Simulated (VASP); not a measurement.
# MgO (Fm-3m) in VASP: single point with PBEsol

Aim: the single point of MgO with PBEsol.

All numbers are computed with VASP 6.6.1; they aren't measurements. Logs are shortened: lines on timing, memory, paths and dates and some standing lists are left out, and cuts for length are marked.

### Step 1. The cell of the first run

It takes space group Fm-3m (No. 225, cubic). Conventional cell: a = 4.215 Å, b = 4.215 Å, c = 4.215 Å, α = 90.00°, β = 90.00°, γ = 90.00°. Mg (site symmetry m-3m) has 6 O at 2.11 Å within 2.8 Å. O (site symmetry m-3m) has 6 Mg at 2.11 Å within 2.8 Å.

### Step 2. Single point, PBEsol

Contents of INCAR:

```
SYSTEM = MgO
PREC = Accurate ; ENCUT = 600
EDIFF = 1E-6 ; ISMEAR = 0
SIGMA = 0.01 ; LREAL = .False.
LASPH = .True. ; NELM = 120
ALGO = Normal ; ISIF = 2
LWAVE = .False. ; LCHARG = .False.
GGA = PS ; NBANDS = 11
GGA_COMPAT = .False.
```

Contents of KPOINTS:

```
Automatic mesh
0
Gamma
  12 12 12
  0 0 0
```

Contents of POSCAR:

```
MgO
1.0
    0.0000000000      2.1074127933      2.1074127933
    2.1074127933      0.0000000000      2.1074127933
    2.1074127933      2.1074127933      0.0000000000
Mg O
1 1
Direct
    0.0000000000      0.0000000000      0.0000000000
    0.5000000000      0.5000000000      0.5000000000
```

Potentials or basis: VASP PAW PBE potentials, release 64 (Mg, O).

Launch:

```console
cat potpaw_PBE.64/Mg/POTCAR potpaw_PBE.64/O/POTCAR > POTCAR
mpirun -np 1 vasp_std > vasp.out
```

OUTCAR:

```text
SYSTEM = MgO
   PREC = Accurate
   ENCUT = 600
   EDIFF = 1E-6
   ISMEAR = 0
   LREAL = .False.
   LASPH = .True.
   NELM = 120
   ISIF = 2
   GGA = PS

 ion  position               nearest neighbor table
   1  0.000  0.000  0.000-   2 2.11   2 2.11   2 2.11   2 2.11   2 2.11   2 2.11
   2  0.500  0.500  0.500-   1 2.11   1 2.11   1 2.11   1 2.11   1 2.11   1 2.11

  LATTYP: Found a face centered cubic cell.
 ALAT       =     4.2148255866

  Lattice vectors:

 A1 = (   0.0000000000,   2.1074127933,   2.1074127933)
 A2 = (   2.1074127933,   0.0000000000,   2.1074127933)
 A3 = (   2.1074127933,   2.1074127933,   0.0000000000)

Analysis of symmetry for initial positions (statically):
=====================================================================
 Subroutine PRICEL returns:
 Original cell was already a primitive cell.

 Routine SETGRP: Setting up the symmetry group for a
 face centered cubic supercell.

 Subroutine GETGRP returns: Found 48 space group operations
 (whereof 48 operations were pure point group operations)
 out of a pool of 48 trial point group operations.

The static configuration has the point symmetry O_h .

Analysis of symmetry for dynamics (positions and initial velocities):
=====================================================================
 Subroutine PRICEL returns:
 Original cell was already a primitive cell.

 Routine SETGRP: Setting up the symmetry group for a
 face centered cubic supercell.

 Subroutine GETGRP returns: Found 48 space group operations
 (whereof 48 operations were pure point group operations)
 out of a pool of 48 trial point group operations.

The dynamic configuration has the point symmetry O_h .

 Subroutine INISYM returns: Found 48 space group operations
 (whereof 48 operations are pure point group operations),
 and found     1 'primitive' translations

----------------------------------------------------------------------------------------

                                     Primitive cell

  volume of cell :      18.7188

  direct lattice vectors                    reciprocal lattice vectors
     0.000000000  2.107412793  2.107412793    -0.237257742  0.237257742  0.237257742
     2.107412793  0.000000000  2.107412793     0.237257742 -0.237257742  0.237257742
     2.107412793  2.107412793  0.000000000     0.237257742  0.237257742 -0.237257742

  length of vectors
     2.980331754  2.980331754  2.980331754     0.410942463  0.410942463  0.410942463

  position of ions in fractional coordinates (direct lattice)
     0.000000000  0.000000000  0.000000000
     0.500000000  0.500000000  0.500000000

  ion indices of the primitive-cell ions
   primitive index   ion index
                 1           1
                 2           2

----------------------------------------------------------------------------------------

 KPOINTS: Automatic mesh

Automatic generation of k-mesh.
 Grid dimensions read from file:
 generate k-points for:   12   12   12

 Generating k-lattice:

  Cartesian coordinates                     Fractional coordinates (reciprocal lattice)
    -0.019771478  0.019771478  0.019771478     0.083333333  0.000000000  0.000000000
     0.019771478 -0.019771478  0.019771478     0.000000000  0.083333333  0.000000000
     0.019771478  0.019771478 -0.019771478     0.000000000  0.000000000  0.083333333

  Length of vectors
     0.034245205  0.034245205  0.034245205

  Shift w.r.t. Gamma in fractional coordinates (k-lattice)
     0.000000000  0.000000000  0.000000000

 Subroutine IBZKPT returns following result:
 ===========================================

 Found     72 irreducible k-points:

 Following reciprocal coordinates:
            Coordinates               Weight
  0.000000  0.000000  0.000000      1.000000
  0.083333  0.000000  0.000000      8.000000
  0.166667  0.000000  0.000000      8.000000
  0.250000  0.000000  0.000000      8.000000
  0.333333  0.000000  0.000000      8.000000
  0.416667  0.000000  0.000000      8.000000
[... 16 lines left out ...]
  0.500000  0.166667  0.000000     24.000000
 -0.416667  0.166667  0.000000     24.000000
 [... further k-points ...]
   k-points           NKPTS =     72   k-points in BZ     NKDIM =     72   number of bands    NBANDS=     11
   number of dos      NEDOS =    301   number of ions     NIONS =      2
   total plane-waves  NPLWV =  13824
   dimension x,y,z NGX =    24 NGY =   24 NGZ =   24
   dimension x,y,z NGXF=    48 NGYF=   48 NGZF=   48
   ions per type =               1   1
   NGX,Y,Z   is equivalent  to a cutoff of  13.39, 13.39, 13.39 a.u.
   NGXF,Y,Z  is equivalent  to a cutoff of  26.77, 26.77, 26.77 a.u.
 SYSTEM =  MgO
   PREC   = accura    normal or accurate (medium, high low for compatibility)
   ISTART =      0    job   : 0-new  1-cont  2-samecut
   ICHARG =      2    charge: 1-file 2-atom 10-const
   ISPIN  =      1    spin polarized calculation?
   LNONCOLLINEAR =      F non collinear calculations
   LSORBIT =      F    spin-orbit coupling
   LASPH  =      T    aspherical Exc in radial PAW
   ENCUT  =  600.0 eV  44.10 Ry    6.64 a.u.   5.95  5.95  5.95*2*pi/ulx,y,z
   NELM   =    120;   NELMIN=  2; NELMDL= -5     # of ELM steps
   EDIFF  = 0.1E-05   stopping-criterion for ELM
   LREAL  =      F    real-space projection
   EDIFFG = 0.1E-04   stopping-criterion for IOM
   NSW    =      0    number of steps for IOM
   IBRION =     -1    ionic relax: 0-MD 1-quasi-New 2-CG
   NFREE  =      0    steps in history (QN), initial steepest desc. (CG)
   ISIF   =      2    stress and relaxation
   ISYM   =      2    0-nonsym 1-usesym 2-fastsym
   POTIM  = 0.5000    time-step for ionic-motion
   TEBEG  =    0.0;   TEEND  =   0.0 temperature during run
   PSTRESS=    0.0 pullay stress
   NELECT =       8.0000    total number of electrons
   NUPDOWN=      -1.0000    fix difference up-down
   EMIN   =  10.00;   EMAX   =-10.00  energy-range for DOS
   EFERMI =   0.00;   METHOD = LEGACY
   ISMEAR =     0;   SIGMA  =   0.01  broadening in eV -4-tet -1-fermi 0-gaus
   EFERMI_NEDOS =   21; number of points for ismear=-14 and -15
   IALGO  =     38    algorithm
   IMIX   =      4    mixing-type and parameters
     AMIX     =   0.40;   BMIX     =  1.00
     AMIX_MAG =   1.60;   BMIX_MAG =  1.00
  volume/ion in A,a.u.               =       9.36        63.16
  Fermi-wavevector in a.u.,A,eV,Ry     =   1.233139  2.330294 20.689437  1.520631
  Thomas-Fermi vector in A             =   2.367881
   LORBIT       =      0    0 simple, 1 ext, 2 COOP (PROOUT), +10 PAW based schemes
   GGA     = PS    functional components
   LHFCALC =     F    Hartree Fock is set to
   AEXX    =    0.0000 exact exchange contribution
   IVDW    =     0    specifies the selected vdW correction
   LEPSILON=     F    determine dielectric tensor
   LRPA    =     F    only Hartree local field effects (RPA)
 non-spin polarized calculation
 Gauss-broadening in eV      SIGMA  =   0.01
  energy-cutoff  :      600.00
  volume of cell :       18.72
 maximum number of plane-waves:       642
   NGX = 11   NGY = 11   NGZ = 11

 number of electron       8.0000005 magnetization

 Free energy of the ion-electron system (eV)
  ---------------------------------------------------
  ext. energy  EPLUGINS =         0.00000000
  ---------------------------------------------------
  free energy    TOTEN  =       -12.51539118 eV

  energy without entropy =      -12.51539118  energy(sigma->0) =      -12.51539118

 E-fermi :   3.2323     XC(G=0): -11.3004

 val. band max:        3.0507582048   @ k =   0.0000   0.0000   0.0000
 cond. band min:       7.6673560624   @ k =   0.0000   0.0000   0.0000
 fundamental gap:      4.6165978576
 Fermi energy:         3.2323310952

 k-point     1 :       0.0000    0.0000    0.0000
  band No.  band energies     occupation
      1     -14.1441      2.00000
      2       3.0508      2.00000
      3       3.0508      2.00000
      4       3.0508      2.00000
      5       7.6674      0.00000
      6      18.6740      0.00000
      7      18.6740      0.00000
      8      18.6740      0.00000
      9      22.5109      0.00000
     10      24.3926      0.00000
     11      24.3926      0.00000

 k-point     2 :       0.0833    0.0000    0.0000
  band No.  band energies     occupation
      1     -14.0692      2.00000
      2       2.5711      2.00000
      3       3.0025      2.00000
      4       3.0025      2.00000
      5       8.1280      0.00000
      6      17.7047      0.00000
      7      18.8449      0.00000
      8      18.8449      0.00000
      9      23.7982      0.00000
     10      23.8331      0.00000
     11      23.8331      0.00000

 k-point     3 :       0.1667    0.0000    0.0000
  band No.  band energies     occupation
      1     -13.8570      2.00000
      2       1.5198      2.00000
      3       2.8742      2.00000
      4       2.8742      2.00000
      5       9.0959      0.00000
      6      16.3333      0.00000
      7      19.2492      0.00000
      8      19.2492      0.00000
      9      23.1071      0.00000
     10      23.1071      0.00000
     11      25.1471      0.00000

 k-point     4 :       0.2500    0.0000    0.0000
  band No.  band energies     occupation
      1     -13.5471      2.00000
      2       0.3587      2.00000
      3       2.7058      2.00000
      4       2.7058      2.00000
      5      10.0224      0.00000
      6      15.4523      0.00000
      7      19.5377      0.00000
      8      19.5377      0.00000
      9      23.0255      0.00000
     10      23.0255      0.00000
     11      24.8819      0.00000
[... 239 lines left out ...]
 k-point    22 :       0.4167    0.1667    0.0000
  band No.  band energies     occupation
      1     -12.9695      2.00000
      2      -0.7545      2.00000
      3       1.8529      2.00000
      4       2.2240      2.00000
      5      11.7206      0.00000
      6      14.6361      0.00000
      7      17.5269      0.00000
      8      20.0183      0.00000
      9      22.0840      0.00000
     10      26.1622      0.00000
     11      27.4530      0.00000

 k-point    23 :       0.5000    0.1667    0.0000
  band No.  band energies     occupation
      1     -12.7774      2.00000
      2      -1.1680      2.00000
      3       1.5892      2.00000
      4       2.2003      2.00000
      5      11.8889      0.00000
      6      15.1152      0.00000
      7      17.1566      0.00000
      8      19.8847      0.00000
      9      22.8345      0.00000
     10      26.2412      0.00000
     11      27.2175      0.00000

 k-point    24 :      -0.4167    0.1667    0.0000
  band No.  band energies     occupation
      1     -12.7476      2.00000
      2      -1.2140      2.00000
      3       1.4490      2.00000
      4       2.2599      2.00000
      5      11.9468      0.00000
      6      15.2746      0.00000
      7      17.1049      0.00000
      8      19.8444      0.00000
      9      23.5433      0.00000
     10      25.2235      0.00000
     11      27.0777      0.00000

 [... further k-points ...]
[... 5 lines left out ...]
  --------------------------------------------------------------------------------------
  -------------------------------------------------------------------------------------
  Total       -0.0937643     -0.0937643     -0.0937643     -0.0000000     -0.0000000      0.0000000
  in kB       -8.0254493     -8.0254493     -8.0254493     -0.0000000     -0.0000000      0.0000000
  external PRESSURE =      -8.0254493 kB  Pullay stress =       0.0000000 kB

 VOLUME and BASIS-vectors are now :
 -----------------------------------------------------------------------------
  energy-cutoff  :      600.00
  volume of cell :       18.72
      direct lattice vectors                 reciprocal lattice vectors
     0.000000000  2.107412793  2.107412793    -0.237257742  0.237257742  0.237257742
     2.107412793  0.000000000  2.107412793     0.237257742 -0.237257742  0.237257742
     2.107412793  2.107412793  0.000000000     0.237257742  0.237257742 -0.237257742

 POSITION                                       TOTAL-FORCE (eV/Angst)
 -----------------------------------------------------------------------------------
      0.00000      0.00000      0.00000        -0.000000     -0.000000      0.000000
      2.10741      2.10741      2.10741         0.000000      0.000000     -0.000000
 -----------------------------------------------------------------------------------
    total drift:                               -0.000000     -0.000000      0.000000

  FREE ENERGIE OF THE ION-ELECTRON SYSTEM (eV)
  ---------------------------------------------------
  free  energy   TOTEN  =       -12.5153911832 eV

  energy  without entropy=      -12.5153911832  energy(sigma->0) =      -12.51539118
```

It took 7.2 s on 1 thread of Intel Xeon 8481C, shared host; peak memory 0.15 GiB.

What came out:

```yaml
Free_energy: -12.5154 eV
Pressure: -0.8 GPa
Band_gap_on_the_k_mesh: 4.62 eV
```

Caveat: the PAW data sets were made with another functional, which shifts forces and pressure a little. A k mesh can miss the band edges.
